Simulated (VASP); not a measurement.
Mg, 2 atoms in the cell. Symmetry: P6_3/mmc, No. 194, hexagonal system. Conventional cell: a = 3.053 Å, b = 3.053 Å, c = 4.892 Å, α = 90.00°, β = 90.00°, γ = 120.00°. Within 4.0 Å of Mg (site symmetry -6m2) lie 12 Mg at 3.02 to 3.05 Å. 

* Program: VASP 6.6.1
* Task: single point
* Functional: PBE
* Dispersion: D3(BJ)
* Potentials or basis: VASP PAW PBE potentials, release 64 (Mg)
* Cutoff: 600 eV
* k mesh: 15 × 15 × 8
* Occupations: gaussian, width 0.1 eV
* Spin: no spin polarisation
* Dipole correction: no
* Further INCAR settings: ALGO = Normal; EDIFF = 1e-06; NBANDS = 9

Potentials or basis: VASP PAW PBE potentials, release 64 (Mg).

Launch:

```bash
$ cat potpaw_PBE.64/Mg/POTCAR > POTCAR
$ mpirun -np 1 vasp_std > vasp.out
```

Hardware: 1 thread of Intel Xeon 8481C, on a shared host.

Estimate the wall time of this run.

Run time: 18 s on 1 thread of Intel Xeon 8481C (shared host), peak memory 0.21 GiB. Counts: scf iterations 9, k points 135.
